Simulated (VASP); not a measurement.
A run of VASP 6.6.1 is set up as follows.

The input INCAR:

```
SYSTEM = GaP
ALGO = Normal
DIPOL = 0.5 0.5 0.500
EDIFF = 1E-6
ENCUT = 400
GGA = PE
GGA_COMPAT = .FALSE.
IDIPOL = 3
ISIF = 2
ISMEAR = 0
IVDW = 12
LASPH = .TRUE.
LCHARG = .FALSE.
LDIPOL = .TRUE.
LREAL = .FALSE.
LWAVE = .FALSE.
NBANDS = 16
NELM = 120
NELMDL = -8
PREC = Accurate
SIGMA = 0.02
```

The input KPOINTS:

```
k-points
0
G
  12 12 1
  0 0 0
```

File POSCAR:

```
GaP
1.0
    3.8036308299      0.0000000000      0.0000000000
   -1.9018154150      3.2940409253      0.0000000000
    0.0000000000      0.0000000000     28.0000000000
Ga P
1 1
Direct
    0.3333333333      0.6666666667      0.5084888818
    0.6666666667      0.3333333333      0.4915111182
```

Potentials or basis: VASP PAW PBE potentials, release 64 (Ga_d, P).

Command:

```sh
$ cat potpaw_PBE.64/Ga_d/POTCAR potpaw_PBE.64/P/POTCAR > POTCAR
$ mpirun -np 1 vasp_std > vasp.out
```

Problem. Estimate the dispersion energy per atom.

Solution. -0.135 eV.

Problem. Estimate the band gap on the k mesh.

Solution. 2.10 eV (least direct gap 2.15 eV).

Caveat: the cell differs from its parent crystal (biaxial strain -0.020, then relaxed in part).

Cost: the PBE+D3(BJ) single point behind this (2 atoms in its input) needed 5.1 min (wall time) on one MPI rank of Intel Xeon (Emerald Rapids). The host was shared with other jobs, which can slow a run.
